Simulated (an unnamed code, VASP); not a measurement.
One calculation of AlRu5, two programs

INCAR

```
PREC = Accurate ; ENCUT = 600
EDIFF = 1E-6 ; ISMEAR = 0
SIGMA = 0.2 ; LREAL = False
LASPH = True ; NELM = 80
ALGO = Normal ; ISIF = 3
LWAVE = False ; LCHARG = False
GGA = PE ; IBRION = 2
NSW = 36 ; EDIFFG = -0.08
```

File KPOINTS:

```
regular mesh
0
Gamma
  4 4 4
```

The input POSCAR:

```
AlRu5
1.0
    4.6600000000      0.0000000000      0.0000000000
   -2.3300000000      4.0356783800      0.0000000000
    0.0000000000      0.0000000000      4.1900000000
Al Ru
1 5
Direct
    0.0000000000      0.0000000000      0.0000000000
    0.3333300000      0.0000000000      0.5000000000
    0.6666666700      0.3333333300      0.0000000000
    0.3333333300      0.6666666700      0.0000000000
    0.0000000000      0.3333300000      0.5000000000
    0.6666700000      0.6666700000      0.5000000000
```

Input for the unnamed code:

```yaml
crystal:
  lattice:
    - [4.66, 0.0, 0.0]
    - [-2.33, 4.03567838, 0.0]
    - [0.0, 0.0, 4.19]
  atoms:
    - { symbol: Al, position: [0.0, 0.0, 0.0] }
    - { symbol: Ru, position: [0.33333, 0.0, 0.5] }
    - { symbol: Ru, position: [0.66666667, 0.33333333, 0.0] }
    - { symbol: Ru, position: [0.33333333, 0.66666667, 0.0] }
    - { symbol: Ru, position: [0.0, 0.33333, 0.5] }
    - { symbol: Ru, position: [0.66667, 0.66667, 0.5] }
basis:
  ecutwfc: 420
kpoints:
  mp_grid: { grid: [4, 4, 4] }
hamiltonian:
  xc: pbe
scf:
  occupations: { method: gaussian, width: 0.2 }
  lower_state_search: "off"
output:
  forces: true
  stress: true
  eigenvalues: true
relax:
  adjacent_minimum: "off"
  f_tol: 0.08
  max_steps: 16
  cell: { stress_tol: 0.8 }
```

Alike in both runs: task relaxation of cell and atoms; functional PBE; k mesh 4 × 4 × 4; occupations gaussian, width 0.2 eV; no spin polarisation.

|  | VASP | unnamed code |
| --- | --- | --- |
| version | VASP 6.6.1 | unnamed code |
| potentials or method | VASP PAW PBE potentials, release 64 (Al, Ru_pv) | scalar-relativistic, plane waves, PAW |
| plane-wave cutoff (eV) | 600 | 420 |
| valence electrons in the cell | 73 | 83 |

VASP gave:

```
gap on the k mesh at the Fermi level, each at its own relaxed structure (eV)  : none
relaxed volume (Å³/atom)                                                      : 13.86
relaxed length of the cell vector where the two differ most in proportion (Å) : 4.707
```

Problem. What did the unnamed code give for the same quantities?

Solution. gap on the k mesh at the Fermi level, each at its own relaxed structure (eV): none; relaxed volume (Å³/atom): 13.88; relaxed length of the cell vector where the two differ most in proportion (Å): 4.712.

A gap of «none» marks a metal or a gap that the smearing closes. VASP's potentials hold 73 valence electrons a cell and the unnamed code's 83, so a difference there can come from the potentials and not from the codes.

The k mesh is coarse, so the values compare programs but aren't converged.

Time and hardware:

- unnamed code: 9.7 s of wall time on 1 thread of an Intel Xeon 6975P-C (Granite Rapids), started by `dft run input.yaml --threads 1 --pin off --max-ram 2560MiB --backend cpu --events-out ev --progress --plain --runs-dir out`.

Each run was timed once on a shared host, so it is rough. The unnamed code's time covers its whole relaxation, of 5 steps. The unnamed code was a development build.
